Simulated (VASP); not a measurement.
# AlN (P6_3mc) in VASP: notebook

AlN is run at these levels: LDA; tasks: relaxation of cell and atoms, single point.

All numbers are computed with VASP 6.6.1; they aren't measurements. Logs are shortened: lines on timing, memory, paths and dates and some standing lists are left out, and cuts for length are marked.

## 1. The cell of the first run

Symmetry: P6_3mc, No. 186, hexagonal system. The conventional cell has a = 3.129 Å, b = 3.129 Å, c = 5.017 Å, α = 90.00°, β = 90.00°, γ = 120.00°. Al (site symmetry 3m) has 4 N at 1.90 to 1.91 Å within 2.5 Å. Within 2.5 Å of N (site symmetry 3m) lie 4 Al at 1.90 to 1.91 Å.

## 2. Relaxation of cell and atoms, LDA

The input, INCAR:

```
  ALGO = Normal
  EDIFF = 1E-7
  EDIFFG = -0.002
  ENCUT = 600
  GGA_COMPAT = F
  IBRION = 2
  ISIF = 3
  ISMEAR = 0
  LASPH = T
  LCHARG = F
  LREAL = F
  LWAVE = F
  NELM = 120
  NELMIN = 4
  NSW = 100
  PREC = Accurate
  SIGMA = 0.02
```

The input, KPOINTS:

```
k-points
0
Gamma
  9 9 6
```

The input, POSCAR:

```
AlN
1.0
    3.1285881400      0.0000000000      0.0000000000
   -1.5642940700      2.7094368000      0.0000000000
    0.0000000000      0.0000000000      5.0169550000
Al N
2 2
Direct
    0.6666666700      0.3333333300      0.4992870000
    0.3333333300      0.6666666700      0.9992870000
    0.6666666700      0.3333333300      0.8807130000
    0.3333333300      0.6666666700      0.3807130000
```

Potentials or basis: VASP PAW LDA potentials, release 64 (Al, N).

Run with:

```bash
$ cat potpaw_LDA.64/Al/POTCAR potpaw_LDA.64/N/POTCAR > POTCAR
$ mpirun -np 1 vasp_std > vasp.out
```

OUTCAR:

```text
EDIFF = 1E-7
   EDIFFG = -0.002
   ENCUT = 600
   IBRION = 2
   ISIF = 3
   ISMEAR = 0
   LASPH = T
   LREAL = F
   NELM = 120
   NELMIN = 4
   NSW = 100
   PREC = Accurate

 ion  position               nearest neighbor table
   1  0.667  0.333  0.499-   4 1.90   4 1.90   4 1.90   3 1.91   2 3.09   2 3.09   2 3.09   2 3.09
                             2 3.09   2 3.09
   2  0.333  0.667  0.999-   3 1.90   3 1.90   3 1.90   4 1.91   1 3.09   1 3.09   1 3.09   1 3.09
                             1 3.09   1 3.09
   3  0.667  0.333  0.881-   2 1.90   2 1.90   2 1.90   1 1.91
   4  0.333  0.667  0.381-   1 1.90   1 1.90   1 1.90   2 1.91

  LATTYP: Found a hexagonal cell.
 ALAT       =     3.1285881400
 C/A-ratio  =     1.6035843567

  Lattice vectors:

 A1 = (   3.1285881400,   0.0000000000,   0.0000000000)
 A2 = (  -1.5642940700,   2.7094368000,   0.0000000000)
 A3 = (   0.0000000000,   0.0000000000,   5.0169550000)

Analysis of symmetry for initial positions (statically):
=====================================================================
 Subroutine PRICEL returns:
 Original cell was already a primitive cell.

 Routine SETGRP: Setting up the symmetry group for a
 hexagonal supercell.

 Subroutine GETGRP returns: Found 12 space group operations
 (whereof  6 operations were pure point group operations)
 out of a pool of 24 trial point group operations.

The static configuration has the point symmetry C_3v.
 The point group associated with its full space group is C_6v.

Analysis of symmetry for dynamics (positions and initial velocities):
=====================================================================
 Subroutine PRICEL returns:
 Original cell was already a primitive cell.

 Routine SETGRP: Setting up the symmetry group for a
 hexagonal supercell.

 Subroutine GETGRP returns: Found 12 space group operations
 (whereof  6 operations were pure point group operations)
 out of a pool of 24 trial point group operations.

The dynamic configuration has the point symmetry C_3v.
 The point group associated with its full space group is C_6v.

 Subroutine INISYM returns: Found 12 space group operations
 (whereof  6 operations are pure point group operations),
 and found     1 'primitive' translations

----------------------------------------------------------------------------------------

                                     Primitive cell

  volume of cell :      42.5273

  direct lattice vectors                    reciprocal lattice vectors
     3.128588140  0.000000000  0.000000000     0.319632996  0.184540197  0.000000000
    -1.564294070  2.709436800  0.000000000     0.000000000  0.369080393  0.000000000
     0.000000000  0.000000000  5.016955000     0.000000000  0.000000000  0.199324092

  length of vectors
     3.128588140  3.128588134  5.016955000     0.369080393  0.369080393  0.199324092

  position of ions in fractional coordinates (direct lattice)
     0.666666670  0.333333330  0.499287000
     0.333333330  0.666666670  0.999287000
     0.666666670  0.333333330  0.880713000
     0.333333330  0.666666670  0.380713000

  ion indices of the primitive-cell ions
   primitive index   ion index
                 1           1
                 2           2
                 3           3
                 4           4

----------------------------------------------------------------------------------------

 KPOINTS: k-points

Automatic generation of k-mesh.
 Grid dimensions read from file:
 generate k-points for:    9    9    6

 Generating k-lattice:

  Cartesian coordinates                     Fractional coordinates (reciprocal lattice)
     0.035514777  0.020504466  0.000000000     0.111111111 -0.000000000  0.000000000
     0.000000000  0.041008933  0.000000000     0.000000000  0.111111111  0.000000000
     0.000000000  0.000000000  0.033220682     0.000000000  0.000000000  0.166666667

  Length of vectors
     0.041008933  0.041008933  0.033220682

  Shift w.r.t. Gamma in fractional coordinates (k-lattice)
     0.000000000  0.000000000  0.000000000

 Subroutine IBZKPT returns following result:
 ===========================================

 Found     48 irreducible k-points:

 Following reciprocal coordinates:
            Coordinates               Weight
  0.000000  0.000000  0.000000      1.000000
  0.111111  0.000000  0.000000      6.000000
  0.222222  0.000000  0.000000      6.000000
  0.333333 -0.000000  0.000000      6.000000
  0.444444  0.000000  0.000000      6.000000
  0.111111  0.111111  0.000000      6.000000
[... 16 lines left out ...]
  0.333333  0.222222  0.166667     24.000000
  0.333333  0.333333  0.166667      4.000000
 [... further k-points ...]
   k-points           NKPTS =     48   k-points in BZ     NKDIM =     48   number of bands    NBANDS=     12
   number of dos      NEDOS =    301   number of ions     NIONS =      4
   total plane-waves  NPLWV =  31360
   dimension x,y,z NGX =    28 NGY =   28 NGZ =   40
   dimension x,y,z NGXF=    56 NGYF=   56 NGZF=   80
   ions per type =               2   2
   NGX,Y,Z   is equivalent  to a cutoff of  14.88, 14.88, 13.25 a.u.
   NGXF,Y,Z  is equivalent  to a cutoff of  29.76, 29.76, 26.51 a.u.
 SYSTEM =  unknown system
   PREC   = accura    normal or accurate (medium, high low for compatibility)
   ISTART =      0    job   : 0-new  1-cont  2-samecut
   ICHARG =      2    charge: 1-file 2-atom 10-const
   ISPIN  =      1    spin polarized calculation?
   LNONCOLLINEAR =      F non collinear calculations
   LSORBIT =      F    spin-orbit coupling
   LASPH  =      T    aspherical Exc in radial PAW
   ENCUT  =  600.0 eV  44.10 Ry    6.64 a.u.   6.25  6.25 10.02*2*pi/ulx,y,z
   NELM   =    120;   NELMIN=  4; NELMDL= -5     # of ELM steps
   EDIFF  = 0.1E-06   stopping-criterion for ELM
   LREAL  =      F    real-space projection
   EDIFFG = -.2E-02   stopping-criterion for IOM
   NSW    =    100    number of steps for IOM
   IBRION =      2    ionic relax: 0-MD 1-quasi-New 2-CG
   NFREE  =      1    steps in history (QN), initial steepest desc. (CG)
   ISIF   =      3    stress and relaxation
   ISYM   =      2    0-nonsym 1-usesym 2-fastsym
   POTIM  = 0.5000    time-step for ionic-motion
   TEBEG  =    0.0;   TEEND  =   0.0 temperature during run
   PSTRESS=    0.0 pullay stress
   NELECT =      16.0000    total number of electrons
   NUPDOWN=      -1.0000    fix difference up-down
   EMIN   =  10.00;   EMAX   =-10.00  energy-range for DOS
   EFERMI =   0.00;   METHOD = LEGACY
   ISMEAR =     0;   SIGMA  =   0.02  broadening in eV -4-tet -1-fermi 0-gaus
   EFERMI_NEDOS =   21; number of points for ismear=-14 and -15
   IALGO  =     38    algorithm
   IMIX   =      4    mixing-type and parameters
     AMIX     =   0.40;   BMIX     =  1.00
     AMIX_MAG =   1.60;   BMIX_MAG =  1.00
  volume/ion in A,a.u.               =      10.63        71.75
  Fermi-wavevector in a.u.,A,eV,Ry     =   1.181841  2.233355 19.003903  1.396747
  Thomas-Fermi vector in A             =   2.318106
   LORBIT       =      0    0 simple, 1 ext, 2 COOP (PROOUT), +10 PAW based schemes
   GGA     = CA    functional components
   LHFCALC =     F    Hartree Fock is set to
   AEXX    =    0.0000 exact exchange contribution
   IVDW    =     0    specifies the selected vdW correction
   LEPSILON=     F    determine dielectric tensor
   LRPA    =     F    only Hartree local field effects (RPA)
 conjugate gradient relaxation of ions
 non-spin polarized calculation
 Gauss-broadening in eV      SIGMA  =   0.02
  energy-cutoff  :      600.00
  volume of cell :       42.53
 maximum number of plane-waves:      1436
 NGX is ok and might be reduce to    28

--------------------------------------- Ionic step        1  -------------------------------------------

 number of electron      16.0000000 magnetization

 Free energy of the ion-electron system (eV)
  ---------------------------------------------------
  ext. energy  EPLUGINS =         0.00000000
  ---------------------------------------------------
  free energy    TOTEN  =       -32.80646264 eV

  energy without entropy =      -32.80646264  energy(sigma->0) =      -32.80646264

------------------------ aborting loop because EDIFF is reached ----------------------------------------

  FORCE on cell =-STRESS in cart. coord.  units (eV):
  Direction    XX          YY          ZZ          XY          YZ          ZX
  --------------------------------------------------------------------------------------
  -------------------------------------------------------------------------------------
  Total       -1.9841030     -1.9841030     -1.9545611      0.0000000      0.0000000     -0.0000000
  in kB      -74.7493058    -74.7493054    -73.6363408      0.0000000      0.0000000     -0.0000000
  external PRESSURE =     -74.3783173 kB  Pullay stress =       0.0000000 kB
[... 251 lines left out ...]
  energy  without entropy=      -32.8443964571  energy(sigma->0) =      -32.84439646

--------------------------------------- Ionic step        8  -------------------------------------------

 number of electron      15.9999999 magnetization

 Free energy of the ion-electron system (eV)
  ---------------------------------------------------
  ext. energy  EPLUGINS =         0.00000000
  ---------------------------------------------------
  free energy    TOTEN  =       -32.84440890 eV

  energy without entropy =      -32.84440890  energy(sigma->0) =      -32.84440890

 E-fermi :   6.1903     XC(G=0): -11.3321

 val. band max:        6.0878067825   @ k =   0.0000   0.0000   0.0000
 cond. band min:      10.4899326966   @ k =   0.0000   0.0000   0.0000
 fundamental gap:      4.4021259141
 Fermi energy:         6.1902668328

 k-point     1 :       0.0000    0.0000    0.0000
  band No.  band energies     occupation
      1      -9.0684      2.00000
      2      -6.7835      2.00000
      3      -0.0538      2.00000
      4       5.2014      2.00000
      5       5.2014      2.00000
      6       5.8620      2.00000
      7       5.8620      2.00000
      8       6.0878      2.00000
      9      10.4899      0.00000
     10      12.7986      0.00000
     11      16.7229      0.00000
     12      17.1698      0.00000
[... 331 lines left out ...]
 k-point    24 :       0.3333    0.3333    0.1667
  band No.  band energies     occupation
      1      -6.3973      2.00000
      2      -6.3973      2.00000
      3       1.2376      2.00000
      4       1.8311      2.00000
      5       1.8311      2.00000
      6       3.3083      2.00000
      7       4.1693      2.00000
      8       4.1693      2.00000
      9      11.4056      0.00000
     10      14.3366      0.00000
     11      15.1961      0.00000
     12      15.1961      0.00000

 [... further k-points ...]

------------------------ aborting loop because EDIFF is reached ----------------------------------------

  FORCE on cell =-STRESS in cart. coord.  units (eV):
  Direction    XX          YY          ZZ          XY          YZ          ZX
  --------------------------------------------------------------------------------------
  -------------------------------------------------------------------------------------
  Total       -0.0048928     -0.0048928     -0.0066520      0.0000000     -0.0000000      0.0000000
  in kB       -0.1914505     -0.1914505     -0.2602860      0.0000000     -0.0000000      0.0000000
  external PRESSURE =      -0.2143956 kB  Pullay stress =       0.0000000 kB
[... 19 lines left out ...]
  FREE ENERGIE OF THE ION-ELECTRON SYSTEM (eV)
  ---------------------------------------------------
  free  energy   TOTEN  =       -32.8444088988 eV

  energy  without entropy=      -32.8444088988  energy(sigma->0) =      -32.84440890

 reached required accuracy - stopping structural energy minimisation
```

It took 2.2 min on 1 thread of Intel Xeon (Emerald Rapids), shared host; peak memory 0.17 GiB.

Results:

```
Free energy                           : -32.8444 eV
Relaxed volume                        : 10.24 Å³/atom
Relaxed cell                          : a = 3.091 Å, b = 3.091 Å, c = 4.948 Å, α = 90.00°, β = 90.00°, γ = 120.00°
Space group after relaxing (to 0.1 Å) : P6_3mc (No. 186)
Energy gained by relaxing             : 9.5 meV/atom
Ionic steps                           : 8
Pressure after relaxing               : 0.0 GPa
Band gap on the k mesh                : 4.40 eV
```

Step by step:
```
step  energy change (eV)  largest force (eV/Å)  pressure (GPa)  volume (Å³)
   1              0.0000                0.0034           -7.44        42.53
   2             -0.0050                0.0240            7.79        39.56
   3             -0.0378                0.0107           -0.04        40.96
   4             -0.0378                0.0109            0.11        40.93
   5             -0.0379                0.0149            0.12        40.92
   6             -0.0379                0.0169            0.12        40.92
   7             -0.0379                0.0085           -0.12        40.96
   8             -0.0379                0.0016           -0.02        40.95
```

Final structure:
```yaml
crystal:
  lattice:
    - [3.09119, 0.00000, 0.00000]
    - [-1.54560, 2.67705, 0.00000]
    - [0.00000, 0.00000, 4.94802]
  atoms:
    - { symbol: Al, position: [0.66667, 0.33333, 0.49904] }
    - { symbol: Al, position: [0.33333, 0.66667, 0.99904] }
    - { symbol: N, position: [0.66667, 0.33333, 0.88096] }
    - { symbol: N, position: [0.33333, 0.66667, 0.38096] }
```

A k mesh can miss the band edges.

## 3. Single point, LDA

This run uses another cell than the first one, of 10.21 Å³/atom.

The input, INCAR:

```
PREC = Accurate
ENCUT = 600
EDIFF = 1E-6
ISMEAR = 0
SIGMA = 0.02
LREAL = F
LASPH = T
NELM = 120
ALGO = Normal
ISIF = 2
LWAVE = F
LCHARG = F
GGA = CA
NBANDS = 16
GGA_COMPAT = F
```

The input, KPOINTS:

```
Automatic mesh
0
Gamma
  9 9 6
```

The input, POSCAR:

```
AlN
1.0
    3.0886169132      0.0000000000      0.0000000000
   -1.5443084566      2.6748207094      0.0000000000
    0.0000000000      0.0000000000      4.9431887045
Al N
2 2
Direct
    0.6666666667      0.3333333333      0.4990092647
    0.3333333333      0.6666666667      0.9990092647
    0.6666666667      0.3333333333      0.8809907353
    0.3333333333      0.6666666667      0.3809907353
```

Potentials or basis: VASP PAW LDA potentials, release 64 (Al, N).

Run with:

```bash
$ cat potpaw_LDA.64/Al/POTCAR potpaw_LDA.64/N/POTCAR > POTCAR
$ mpirun -np 1 vasp_std > vasp.out
```

OUTCAR:

```text
PREC = Accurate
   ENCUT = 600
   EDIFF = 1E-6
   ISMEAR = 0
   LREAL = F
   LASPH = T
   NELM = 120
   ISIF = 2
   GGA = CA

 ion  position               nearest neighbor table
   1  0.667  0.333  0.499-   4 1.88   4 1.88   4 1.88   3 1.89   2 3.05   2 3.05   2 3.05   2 3.05
                             2 3.05   2 3.05
   2  0.333  0.667  0.999-   3 1.88   3 1.88   3 1.88   4 1.89   1 3.05   1 3.05   1 3.05   1 3.05
                             1 3.05   1 3.05
   3  0.667  0.333  0.881-   2 1.88   2 1.88   2 1.88   1 1.89
   4  0.333  0.667  0.381-   1 1.88   1 1.88   1 1.88   2 1.89
[... 661 lines left out ...]
  --------------------------------------------------------------------------------------
  -------------------------------------------------------------------------------------
  Total        0.1417903      0.1417903      0.1338212      0.0000000      0.0000000      0.0000000
  in kB        5.5627714      5.5627714      5.2501249      0.0000000      0.0000000      0.0000000
  external PRESSURE =       5.4585559 kB  Pullay stress =       0.0000000 kB

 VOLUME and BASIS-vectors are now :
 -----------------------------------------------------------------------------
  energy-cutoff  :      600.00
  volume of cell :       40.84
      direct lattice vectors                 reciprocal lattice vectors
     3.088616913  0.000000000  0.000000000     0.323769515  0.186928417  0.000000000
    -1.544308457  2.674820709  0.000000000     0.000000000  0.373856833  0.000000000
     0.000000000  0.000000000  4.943188704     0.000000000  0.000000000  0.202298569

 POSITION                                       TOTAL-FORCE (eV/Angst)
 -----------------------------------------------------------------------------------
      1.54431      0.89161      2.46670         0.000000     -0.000000     -0.000376
     -0.00000      1.78321      4.93829        -0.000000      0.000000     -0.000376
      1.54431      0.89161      4.35490         0.000000      0.000000      0.000376
     -0.00000      1.78321      1.88331        -0.000000      0.000000      0.000376
 -----------------------------------------------------------------------------------
    total drift:                               -0.000000      0.000000     -0.000700

  FREE ENERGIE OF THE ION-ELECTRON SYSTEM (eV)
  ---------------------------------------------------
  free  energy   TOTEN  =       -32.8422474984 eV

  energy  without entropy=      -32.8422474984  energy(sigma->0) =      -32.84224750
```

stdout:

```text
POSCAR found type information on POSCAR AlN
 POSCAR found :  2 types and       4 ions
 scaLAPACK will be used
 LDA part: xc-table for (Slater(with rela. corr.)+CA(PZ))
 , standard interpolation
 POSCAR, INCAR and KPOINTS ok, starting setup
 FFT: planning ... GRIDC
 FFT: planning ... GRID_SOFT
 FFT: planning ... GRID
 WAVECAR not read
 entering main loop
```

Run time: 38 s. Hardware: 1 thread of Intel Xeon 8481C, shared host; peak memory 0.16 GiB.

What came out:

* Free energy: -32.8422 eV
* Pressure: 0.5 GPa
* Band gap on the k mesh: 4.42 eV

A k mesh can miss the band edges.

## 4. Single point, LDA

This run uses another cell than the first one, of 10.21 Å³/atom.

The input, INCAR:

```
SYSTEM = AlN
  PREC = Accurate
  ENCUT = 600
  EDIFF = 1E-6
  ISMEAR = 0
  SIGMA = 0.02
  LREAL = .False.
  LASPH = .True.
  NELM = 120
  ALGO = Normal
  ISIF = 2
  LWAVE = .False.
  LCHARG = .False.
  NBANDS = 16
  GGA_COMPAT = .False.
```

The input, KPOINTS:

```
Automatic mesh
0
Gamma
  9 9 6
  0 0 0
```

POSCAR is that of step 3.

Run with:

```bash
$ cat potpaw_LDA.64/Al/POTCAR potpaw_LDA.64/N/POTCAR > POTCAR
$ mpirun -np 1 vasp_std > vasp.out
```

Wall time 25 s (1 thread of Intel Xeon 8481C, shared host); peak memory 0.16 GiB.

It converged, with:

```
Free energy            : -32.8422 eV
Pressure               : 0.5 GPa
Band gap on the k mesh : 4.42 eV
```

Levels at points of the mesh, in eV from the valence-band top:
```csv
k point,band 4,band 5,band 6,band 7,band 8,band 9,band 10,band 11,band 12,band 13
"(0.00, 0.00, 0.00)",-0.89,-0.89,-0.23,-0.23,0.00,4.42,6.73,10.66,11.10,11.10
"(0.00, 0.00, 0.50)",-3.37,-0.57,-0.57,-0.57,-0.57,6.61,6.61,10.32,10.32,11.42
```

A k mesh can miss the band edges.
